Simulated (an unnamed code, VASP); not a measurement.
One calculation of Si, two programs

```
Si
1.0
     0.01657    0.00109   -3.89572
    -0.03294   -6.64483    0.00188
    -6.62781   -0.03294    0.02869
Si
8
Cartesian
  -2.1135 -1.9975 -1.9573
  -5.4767 -5.5257 0.0226
  -1.0213 -1.2224 -3.8766
  -4.4626 -4.3735 -1.8489
  -1.2727 -5.4131 -3.8566
  -4.4684 -2.2015 -2.0327
  -5.5129 -1.2587 -3.8805
  -2.2321 -4.7132 -1.9264
```

Change from the starting cell: all atoms moved at random, sigma 0.1 Å a component, cell strained at random, sigma 0.01; relaxed back.

Alike in both runs: task relaxation of the atoms; functional r2SCAN; k mesh 8 × 4 × 4; occupations gaussian, width 0.05 eV; no spin polarisation.

|  | VASP | unnamed code |
| --- | --- | --- |
| version | VASP 6.6.1 | unnamed code |
| potentials or method | VASP PAW PBE potentials, release 64 (Si) | scalar-relativistic, plane waves, PAW |
| plane-wave cutoff (eV) | 520 | 500 |
| valence electrons in the cell | 32 | 32 |

```tsv
	VASP	unnamed code	unnamed code less VASP
gap on the k mesh at the Fermi level, each at its own relaxed structure (eV)	0.29	0.27	-0.013
```

VASP's potentials were made for PBE, not for r2SCAN. The unnamed code's warnings: stress scf threshold loose.

Time and hardware:

|  | VASP | unnamed code |
| --- | --- | --- |
| wall time | not given | 5.3 min |
| run on | 4 cores (one MPI rank each) | 1 thread |
| processor | Intel Xeon 6975P-C (Granite Rapids) | Arm Neoverse V1 |
| launch command | `mpirun -np 4 vasp_std > vasp.out` | `dft run input.yaml --threads 1 --pin off --max-ram 2560MiB --backend cpu --events-out ev --progress --plain --runs-dir out` |

Each time is that of a single run on a shared host, so it is rough. The unnamed code's time covers its whole relaxation, of 5 steps. The unnamed code was a development build.
